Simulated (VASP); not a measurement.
**S: single point with PBE**

S:

```
S
1.0
     2.90865    0.00000    0.00000
    -1.45432    2.51896    0.00000
     0.00000    0.00000    2.17632
S
1
Direct
  0.00000 0.00000 0.00000
```

This isn't the form of S at room conditions, which is orthorhombic, of S8 rings.

| Property | Result |
| --- | --- |
| Program | VASP 6.6.1 |
| Task | single point |
| Functional | PBE |
| Potentials or basis | VASP PAW PBE potentials, release 64 (S) |
| Cutoff | 400 eV |
| k mesh | 16 × 16 × 14 |
| Occupations | fermi-dirac, width 0.08 eV |
| Spin | no spin polarisation |
| Dipole correction | no |
| k mesh for the DOS | 24 × 24 × 21 |
| Occupations for the DOS | tetrahedron |
| Further INCAR settings | ALGO = Normal; EDIFF = 1e-06 |

The valence electrons inside the program's atomic spheres are S 3.56.

Levels at points of the mesh, in eV from the Fermi level:
```
           k point  band 1  band 2  band 3  band 4  band 5  band 6  band 7
(0.00, 0.00, 0.00)  -17.41    0.11    0.11    6.32    7.92   10.43   10.43
(0.50, 0.00, 0.00)  -15.05   -7.60   -1.77    5.18    8.97   14.49   19.74
```

It took 49 s on 1 thread of Intel Xeon 8481C, on a shared host, peak memory 0.16 GiB.
